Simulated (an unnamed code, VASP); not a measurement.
**Rb: VASP beside the unnamed code**

The input INCAR:

```
PREC = Accurate ; ENCUT = 520
EDIFF = 1E-6 ; ISMEAR = 0
SIGMA = 0.1 ; LREAL = False
LASPH = True ; NELM = 80
ALGO = Normal ; ISIF = 2
LWAVE = False ; LCHARG = False
GGA = PS ; NBANDS = 10
```

Contents of KPOINTS:

```
Automatic mesh
0
Gamma
  10 10 10
```

POSCAR

```
Rb
1.0
   -2.7157685336      2.7157685336      2.7157685336
    2.7157685336     -2.7157685336      2.7157685336
    2.7157685336      2.7157685336     -2.7157685336
Rb
1
Direct
    0.0000000000      0.0000000000      0.0000000000
```

Input for the unnamed code:

```yaml
crystal:
  lattice:
    - [-2.7157685336, 2.7157685336, 2.7157685336]
    - [2.7157685336, -2.7157685336, 2.7157685336]
    - [2.7157685336, 2.7157685336, -2.7157685336]
  atoms:
    - { symbol: Rb, position: [0.0, 0.0, 0.0] }
basis:
  ecutwfc: 420
kpoints:
  mp_grid: { grid: [10, 10, 10] }
hamiltonian:
  xc: pbesol
scf:
  occupations: { method: gaussian, width: 0.1 }
output:
  forces: true
  stress: true
  eigenvalues: true
```

Alike in both runs: task single point; functional PBEsol; k mesh 10 × 10 × 10; occupations gaussian, width 0.1 eV; no spin polarisation.

|  | VASP | unnamed code |
| --- | --- | --- |
| version | VASP 6.6.1 | unnamed code |
| potentials or method | VASP PAW PBE potentials, release 64 (Rb_sv) | scalar-relativistic, plane waves, PAW |
| plane-wave cutoff (eV) | 520 | 420 |
| valence electrons in the cell | 9 | 9 |

|  | VASP | unnamed code | unnamed code less VASP |
| --- | --- | --- | --- |
| gap on the k mesh at the Fermi level (eV) | none | none | - |
| pressure (GPa) | 0.3 | 0.3 | 0.00 |

VASP's potentials were made for PBE, not for PBEsol. A gap of «none» marks a metal or a gap that the smearing closes. The functional is the same, so the differences come from potentials, cutoffs and numerics.

Time and hardware:

|  | VASP | unnamed code |
| --- | --- | --- |
| wall time | not given | 1.8 s |
| run on | 1 core | 1 thread |
| processor | Intel Xeon Platinum 8488C (Sapphire Rapids) | Arm Neoverse V2 |
| launch command | `mpirun -np 1 vasp_std > vasp.out` | `dft run input.yaml --threads 1 --pin off --max-ram 2560MiB --backend cpu --events-out ev --progress --plain --runs-dir out` |

Each run was timed once on a host shared with other jobs, which can slow it. A time includes anything else that the run computed. The unnamed code was a development build. These times show the scale of the cost.
